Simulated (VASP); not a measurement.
Here is a VASP 6.6.1 calculation.

Contents of POSCAR:

```
Fe
1.0
   -1.3563534165      1.3563534165      1.3563534165
    1.3563534165     -1.3563534165      1.3563534165
    1.3563534165      1.3563534165     -1.3563534165
Fe
1
Direct
    0.0000000000      0.0000000000      0.0000000000
```

INCAR.step1

```
PREC = Accurate ; ENCUT = 520
ISMEAR = -1 ; SIGMA = 0.1
LREAL = F ; LASPH = T
NELM = 80 ; NBANDS = 10
GGA = PE ; ALGO = Normal
EDIFF = 1E-4 ; LWAVE = T
LCHARG = F
```

INCAR.step2

```
PREC = Accurate ; ENCUT = 520
EDIFF = 1E-6 ; ISMEAR = -1
SIGMA = 0.1 ; LREAL = F
LASPH = T ; NELM = 80
ALGO = Normal ; ISIF = 2
LWAVE = F ; LCHARG = F
METAGGA = R2SCAN ; LMIXTAU = T
NBANDS = 10 ; ISTART = 1
```

File KPOINTS:

```
regular mesh
0
Gamma
  17 17 17
```

Potentials or basis: VASP PAW PBE potentials, release 64 (Fe).

Run with:

```bash
$ cat potpaw_PBE.64/Fe/POTCAR > POTCAR
$ cp INCAR.step1 INCAR
$ mpirun -np 1 vasp_std > vasp.out
$ cp INCAR.step2 INCAR
$ mpirun -np 1 vasp_std > vasp.out
```

Task: Estimate the pressure.

Result: 6.6 GPa.

Task: Estimate the band gap on the k mesh.

Result: Zero (band 4 reaches 8.17 eV, above the bottom of band 5 at 5.96 eV).

Caveat: the PAW data sets were made with another functional, which shifts forces and pressure a little; the run has no spin polarisation. Spin polarisation is off, so any magnetic state and its effect on volume and gap are missing.

The r2SCAN single point behind this took 58 s of wall time on one MPI rank of Intel Xeon Platinum 8259CL (Skylake/Cascade Lake). The host was shared with other jobs.
